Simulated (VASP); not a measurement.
# NbAu3O4 (P1) in VASP: single point with PBEsol

Aim: the single point of NbAu3O4 with PBEsol.

All numbers are computed with VASP 6.6.1; they aren't measurements. Logs are shortened: lines on timing, memory, paths and dates and some standing lists are left out, and cuts for length are marked.

## (1) The cell of the first run

The typed cell holds 8 atoms: a = 3.907 Å, b = 6.722 Å, c = 5.214 Å, α = 112.12°, β = 92.21°, γ = 106.00°.

## (2) Single point, PBEsol

The input, INCAR:

```
PREC = Accurate
ENCUT = 600
EDIFF = 1E-6
ISMEAR = -1
SIGMA = 0.05
LREAL = F
LASPH = T
NELM = 120
ALGO = Normal
ISIF = 2
LWAVE = F
LCHARG = T
GGA = PS
LELF = T
LVHAR = T
NBANDS = 45
GGA_COMPAT = F
```

The input, KPOINTS:

```
regular mesh
0
Gamma
  4 4 4
```

The input, POSCAR:

```
NbAu3O4
1.0
   -2.0403453089      2.6321308458      2.0434551935
    3.9074578034     -3.1776556501      4.4520099210
    2.5888698209      3.7152380445     -2.5846813309
Nb Au O
1 3 4
Direct
   -0.1346164922      0.0132590328      0.0383195651
   -0.0740119180      0.5116030615      0.4415172153
    0.5406904701      0.0132530764      0.4921937096
    0.4276498978      0.5149281781     -0.0568216500
    0.3939469253      0.0132676880     -0.0826622148
    0.0845329507      0.3256678432      0.0963788892
    0.0314661993      0.0132403325      0.3897679939
    0.7721939136      0.7008647191      0.7839917984
```

Potentials or basis: VASP PAW PBE potentials, release 64 (Nb_sv, Au, O).

Command:

```sh
> cat potpaw_PBE.64/Nb_sv/POTCAR potpaw_PBE.64/Au/POTCAR potpaw_PBE.64/O/POTCAR > POTCAR
> mpirun -np 1 vasp_std > vasp.out
```

OUTCAR:

```text
PREC = Accurate
   ENCUT = 600
   EDIFF = 1E-6
   ISMEAR = -1
   LREAL = F
   LASPH = T
   NELM = 120
   ISIF = 2
   GGA = PS

 ion  position               nearest neighbor table
   1  0.865  0.013  0.038-   7 1.92   5 1.92   6 1.94   8 1.94   5 2.18   3 2.73   3 3.07   4 3.15
                             2 3.15
   2  0.926  0.512  0.442-   8 1.99   6 2.00   1 3.15   4 3.20   4 3.20   4 3.32   4 3.32   3 3.39
                             3 3.47
   3  0.541  0.013  0.492-   7 2.01   7 2.04   5 2.31   1 2.73   1 3.07   2 3.39   4 3.39   2 3.47
                             4 3.47
   4  0.428  0.515  0.943-   6 1.99   8 2.00   1 3.15   2 3.20   2 3.20   2 3.32   2 3.32   3 3.39
                             3 3.47
   5  0.394  0.013  0.917-   1 1.92   1 2.18   3 2.31
   6  0.085  0.326  0.096-   1 1.94   4 1.99   2 2.00
   7  0.031  0.013  0.390-   1 1.92   3 2.01   3 2.04
   8  0.772  0.701  0.784-   1 1.94   2 1.99   4 2.00

  LATTYP: Found a triclinic cell.
 ALAT       =     8.7918766146
 B/A-ratio  =     0.4444192509
 C/A-ratio  =     1.3452459076
 COS(alpha) =     0.0000818603
 COS(beta)  =     0.6726429370
 COS(gamma) =     0.6781078573

  Lattice vectors:

 A1 = (   0.1732328144,  -2.0866060415,  -8.5389203080)
 A2 = (   2.0403453089,  -2.6321308458,  -2.0434551935)
 A3 = (  -8.3634401188,   0.0079424099,  -8.3627937046)

Analysis of symmetry for initial positions (statically):
=====================================================================
 Subroutine PRICEL returns:
 Original cell was already a primitive cell.

 Routine SETGRP: Setting up the symmetry group for a
 triclinic supercell.

 Subroutine GETGRP returns: Found  1 space group operations
 (whereof  1 operations were pure point group operations)
 out of a pool of  2 trial point group operations.

The static configuration has the point symmetry C_1 .

Analysis of symmetry for dynamics (positions and initial velocities):
=====================================================================
 Subroutine PRICEL returns:
 Original cell was already a primitive cell.

 Routine SETGRP: Setting up the symmetry group for a
 triclinic supercell.

 Subroutine GETGRP returns: Found  1 space group operations
 (whereof  1 operations were pure point group operations)
 out of a pool of  2 trial point group operations.

The dynamic configuration has the point symmetry C_1 .

 Subroutine INISYM returns: Found  1 space group operations
 (whereof  1 operations are pure point group operations),
 and found     1 'primitive' translations

----------------------------------------------------------------------------------------

                                     Primitive cell

  volume of cell :     120.3861

  direct lattice vectors                    reciprocal lattice vectors
    -2.040345309  2.632130846  2.043455193    -0.069169521  0.179632084  0.188922735
     3.907457803 -3.177655650  4.452009921     0.119574777 -0.000137865  0.119570380
     2.588869821  3.715238044 -2.584681331     0.151277169  0.141780084 -0.031576944

  length of vectors
     3.907279219  6.722061756  5.214002135     0.269710786  0.169101218  0.209722382

  position of ions in fractional coordinates (direct lattice)
     0.865383508  0.013259033  0.038319565
     0.925988082  0.511603061  0.441517215
     0.540690470  0.013253076  0.492193710
     0.427649898  0.514928178  0.943178350
     0.393946925  0.013267688  0.917337785
     0.084532951  0.325667843  0.096378889
     0.031466199  0.013240332  0.389767994
     0.772193914  0.700864719  0.783991798

  ion indices of the primitive-cell ions
   primitive index   ion index
                 1           1
                 2           2
                 3           3
                 4           4
                 5           5
                 6           6
                 7           7
                 8           8

----------------------------------------------------------------------------------------

 KPOINTS: regular mesh

Automatic generation of k-mesh.
 Grid dimensions read from file:
 generate k-points for:    4    4    4

 Generating k-lattice:

  Cartesian coordinates                     Fractional coordinates (reciprocal lattice)
    -0.017292380  0.044908021  0.047230684     0.250000000 -0.000000000  0.000000000
     0.029893694 -0.000034466  0.029892595    -0.000000000  0.250000000  0.000000000
     0.037819292  0.035445021 -0.007894236    -0.000000000  0.000000000  0.250000000

  Length of vectors
     0.067427696  0.042275305  0.052430596

  Shift w.r.t. Gamma in fractional coordinates (k-lattice)
     0.000000000  0.000000000  0.000000000

 Subroutine IBZKPT returns following result:
 ===========================================

 Found     36 irreducible k-points:

 Following reciprocal coordinates:
            Coordinates               Weight
  0.000000  0.000000  0.000000      1.000000
  0.250000 -0.000000  0.000000      2.000000
  0.500000 -0.000000  0.000000      1.000000
  0.000000  0.250000 -0.000000      2.000000
  0.250000  0.250000  0.000000      2.000000
  0.500000  0.250000  0.000000      2.000000
[... 16 lines left out ...]
  0.000000 -0.250000  0.250000      2.000000
  0.250000 -0.250000  0.250000      2.000000
 [... further k-points ...]
   k-points           NKPTS =     36   k-points in BZ     NKDIM =     36   number of bands    NBANDS=     45
   number of dos      NEDOS =    301   number of ions     NIONS =      8
   total plane-waves  NPLWV =  72576
   dimension x,y,z NGX =    32 NGY =   54 NGZ =   42
   dimension x,y,z NGXF=    64 NGYF=  108 NGZF=   84
   ions per type =               1   3   4
   NGX,Y,Z   is equivalent  to a cutoff of  13.62, 13.35, 13.39 a.u.
   NGXF,Y,Z  is equivalent  to a cutoff of  27.23, 26.71, 26.78 a.u.
 SYSTEM =  unknown system
   PREC   = accura    normal or accurate (medium, high low for compatibility)
   ISTART =      0    job   : 0-new  1-cont  2-samecut
   ICHARG =      2    charge: 1-file 2-atom 10-const
   ISPIN  =      1    spin polarized calculation?
   LNONCOLLINEAR =      F non collinear calculations
   LSORBIT =      F    spin-orbit coupling
   LASPH  =      T    aspherical Exc in radial PAW
   ENCUT  =  600.0 eV  44.10 Ry    6.64 a.u.   7.80 13.43 10.41*2*pi/ulx,y,z
   NELM   =    120;   NELMIN=  2; NELMDL= -5     # of ELM steps
   EDIFF  = 0.1E-05   stopping-criterion for ELM
   LREAL  =      F    real-space projection
   EDIFFG = 0.1E-04   stopping-criterion for IOM
   NSW    =      0    number of steps for IOM
   IBRION =     -1    ionic relax: 0-MD 1-quasi-New 2-CG
   NFREE  =      0    steps in history (QN), initial steepest desc. (CG)
   ISIF   =      2    stress and relaxation
   ISYM   =      2    0-nonsym 1-usesym 2-fastsym
   POTIM  = 0.5000    time-step for ionic-motion
   TEBEG  =    0.0;   TEEND  =   0.0 temperature during run
   PSTRESS=    0.0 pullay stress
   NELECT =      70.0000    total number of electrons
   NUPDOWN=      -1.0000    fix difference up-down
   EMIN   =  10.00;   EMAX   =-10.00  energy-range for DOS
   EFERMI =   0.00;   METHOD = LEGACY
   ISMEAR =    -1;   SIGMA  =   0.05  broadening in eV -4-tet -1-fermi 0-gaus
   EFERMI_NEDOS =   21; number of points for ismear=-14 and -15
   IALGO  =     38    algorithm
   IMIX   =      4    mixing-type and parameters
     AMIX     =   0.40;   BMIX     =  1.00
     AMIX_MAG =   1.60;   BMIX_MAG =  1.00
  volume/ion in A,a.u.               =      15.05       101.55
  Fermi-wavevector in a.u.,A,eV,Ry     =   1.366413  2.582147 25.403235  1.867085
  Thomas-Fermi vector in A             =   2.492556
   LORBIT       =      0    0 simple, 1 ext, 2 COOP (PROOUT), +10 PAW based schemes
   GGA     = PS    functional components
   LHFCALC =     F    Hartree Fock is set to
   AEXX    =    0.0000 exact exchange contribution
   IVDW    =     0    specifies the selected vdW correction
   LEPSILON=     F    determine dielectric tensor
   LRPA    =     F    only Hartree local field effects (RPA)
 non-spin polarized calculation
  energy-cutoff  :      600.00
  volume of cell :      120.39
 maximum number of plane-waves:      4034
   NGX = 15   NGY = 27   NGZ = 21

 number of electron      69.9999996 magnetization

 Free energy of the ion-electron system (eV)
  ---------------------------------------------------
  ext. energy  EPLUGINS =         0.00000000
  ---------------------------------------------------
  free energy    TOTEN  =       -51.05673096 eV

  energy without entropy =      -51.05665059  energy(sigma->0) =      -51.05669077

 E-fermi :   5.6772     XC(G=0): -11.1953

 val. band max:        5.3534767214   @ k =   0.0000   0.0000   0.0000
 cond. band min:       5.9623839653   @ k =   0.0000   0.5000  -0.0000
 fundamental gap:      0.6089072439
 Fermi energy:         5.6771524239

 k-point     1 :       0.0000    0.0000    0.0000
  band No.  band energies     occupation
      1     -50.5729      2.00000
      2     -26.9201      2.00000
      3     -26.9084      2.00000
      4     -26.6246      2.00000
      5     -14.2533      2.00000
      6     -13.8787      2.00000
[... 37 lines left out ...]
     44      11.2007      0.00000
     45      11.8223      0.00000

 k-point     2 :       0.2500   -0.0000    0.0000
  band No.  band energies     occupation
      1     -50.5713      2.00000
      2     -26.9181      2.00000
      3     -26.9065      2.00000
      4     -26.6878      2.00000
      5     -14.0805      2.00000
      6     -13.6807      2.00000
[... 37 lines left out ...]
     44      11.8333      0.00000
     45      12.2370      0.00000

 k-point     3 :       0.5000   -0.0000    0.0000
  band No.  band energies     occupation
      1     -50.5698      2.00000
      2     -26.9161      2.00000
      3     -26.9058      2.00000
      4     -26.7486      2.00000
      5     -13.8627      2.00000
      6     -13.4539      2.00000
[... 997 lines left out ...]
     44      11.4064      0.00000
     45      12.6696      0.00000

 k-point    24 :       0.2500   -0.2500    0.2500
  band No.  band energies     occupation
      1     -50.5713      2.00000
      2     -26.9175      2.00000
      3     -26.9091      2.00000
      4     -26.6869      2.00000
      5     -14.1637      2.00000
      6     -13.6597      2.00000
[... 37 lines left out ...]
     44      11.2075      0.00000
     45      12.6674      0.00000

 [... further k-points ...]

------------------------ aborting loop because EDIFF is reached ----------------------------------------

  FORCE on cell =-STRESS in cart. coord.  units (eV):
  Direction    XX          YY          ZZ          XY          YZ          ZX
  --------------------------------------------------------------------------------------
  -------------------------------------------------------------------------------------
  Total       -0.0268905     -0.1345170     -0.0267090      0.0051116     -0.0070507     -0.0702911
  in kB       -0.3578768     -1.7902409     -0.3554602      0.0680281     -0.0938357     -0.9354806
  external PRESSURE =      -0.8345260 kB  Pullay stress =       0.0000000 kB

 VOLUME and BASIS-vectors are now :
 -----------------------------------------------------------------------------
  energy-cutoff  :      600.00
  volume of cell :      120.39
      direct lattice vectors                 reciprocal lattice vectors
    -2.040345309  2.632130846  2.043455193    -0.069169521  0.179632084  0.188922735
     3.907457803 -3.177655650  4.452009921     0.119574777 -0.000137865  0.119570380
     2.588869821  3.715238044 -2.584681331     0.151277169  0.141780084 -0.031576944

 POSITION                                       TOTAL-FORCE (eV/Angst)
 -----------------------------------------------------------------------------------
     -1.61467      2.37804      1.72836        -0.024536      0.004192      0.024522
      1.25276      2.45196      3.02870         0.010904      0.000146      0.001040
      0.22282      3.20967     -0.10828         0.026019      0.001348     -0.025948
      3.58127      2.99350      0.72853        -0.001065      0.000200     -0.010803
      1.62292      4.40289     -1.50695         0.010948     -0.003784     -0.010976
      1.34957     -0.45429      1.37351        -0.035927      0.001381     -0.032236
      0.99659      1.48883     -0.88418        -0.018308     -0.004734      0.018347
      3.19271      2.71812      2.67183         0.031964      0.001251      0.036055
 -----------------------------------------------------------------------------------
    total drift:                                0.000407     -0.001432     -0.000719

  FREE ENERGIE OF THE ION-ELECTRON SYSTEM (eV)
  ---------------------------------------------------
  free  energy   TOTEN  =       -51.0567309602 eV

  energy  without entropy=      -51.0566505897  energy(sigma->0) =      -51.05669077
```

It took 2.5 min on 1 thread of Intel Xeon 6975P-C (Granite Rapids), shared host; peak memory 0.37 GiB.

What came out:

```yaml
Free_energy: -51.0567 eV
Pressure: -0.1 GPa
Largest_force: 0.048 eV/Å
Band_gap_on_the_k_mesh: 0.61 eV (least direct gap 0.66 eV)
```

Forces in eV/Å, atoms in the order of the input:
```
Nb  -0.025  0.004  0.025
Au   0.011  0.000  0.001
Au   0.026  0.001 -0.026
Au  -0.001  0.000 -0.011
O    0.011 -0.004 -0.011
O   -0.036  0.001 -0.032
O   -0.018 -0.005  0.018
O    0.032  0.001  0.036
```

Stress tensor (GPa, compression positive):
```
-0.04  0.01 -0.09
 0.01 -0.18 -0.01
-0.09 -0.01 -0.04
```

Levels at points of the mesh, in eV from the valence-band top:
```tsv
k point	band 33	band 34	band 35	band 36	band 37	band 38
(0.00, 0.00, 0.00)	-1.27	-1.10	0.00	1.26	2.02	2.45
(0.50, 0.00, 0.00)	-1.24	-1.15	-0.92	2.54	2.66	3.02
(0.00, 0.50, 0.00)	-1.70	-0.50	-0.05	0.61	2.13	2.53
(0.50, 0.50, 0.00)	-1.24	-1.15	-0.92	2.54	2.66	3.02
(0.00, 0.00, 0.50)	-1.41	-1.31	-0.58	1.40	2.25	2.71
(0.50, 0.00, 0.50)	-1.11	-0.64	-0.44	1.44	2.57	3.04
(0.00, 0.50, 0.50)	-1.41	-1.31	-0.58	1.40	2.25	2.71
(0.50, 0.50, 0.50)	-1.05	-0.47	-0.17	1.28	1.69	3.04
```

Caveat: the k points lie up to 0.42 Å⁻¹ apart; the PAW data sets were made with another functional, which shifts forces and pressure a little; spin-orbit coupling is left out, which moves the levels of the heavy elements. A k mesh can miss the band edges.
